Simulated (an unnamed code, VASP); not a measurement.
# One calculation of MnO2, two programs

```
Mn O
1.0
     2.52460   -1.45760   -0.00040
     2.52460    1.45760   -0.00040
    -1.66533    0.00000    4.64320
Mn O
1 2
Direct
  0.00000 0.00000 0.00000
  0.73597 0.73597 0.21012
  0.26403 0.26403 0.78988
```

Alike in both runs: task single point; functional PBE; dispersion D3(BJ); k mesh 8 × 8 × 4; occupations gaussian, width 0.1 eV; collinear spin.

|  | VASP | unnamed code |
| --- | --- | --- |
| version | VASP 6.6.1 | unnamed code |
| potentials or method | VASP PAW PBE potentials, release 64 (Mn_sv, O), cutoff 600 eV | scalar-relativistic, plane waves, PAW |
| valence electrons in the cell | 27 | 27 |

The unnamed code gave:

- gap on the k mesh at the Fermi level (eV): 1.08
- least direct gap on the mesh (eV): 1.19
- pressure (GPa): -8.9
- traceless stress, the component that is largest in VASP (GPa): 2.23
- rms of the force components (eV/Å): 0.337
- net moment per atom (μB): 1.00
- size of the moment on the site where the two differ most (μB): 2.57

What did VASP give for the same quantities?

gap on the k mesh at the Fermi level (eV): 1.07; least direct gap on the mesh (eV): 1.18; pressure (GPa): -10.0; traceless stress, the component that is largest in VASP (GPa): 2.13; rms of the force components (eV/Å): 0.342; net moment per atom (μB): 1.00; size of the moment on the site where the two differ most (μB): 2.78.

Site moments also hang on the region over which each program counts them. Atom by atom the forces differ by 0.005 eV/Å (rms over components).
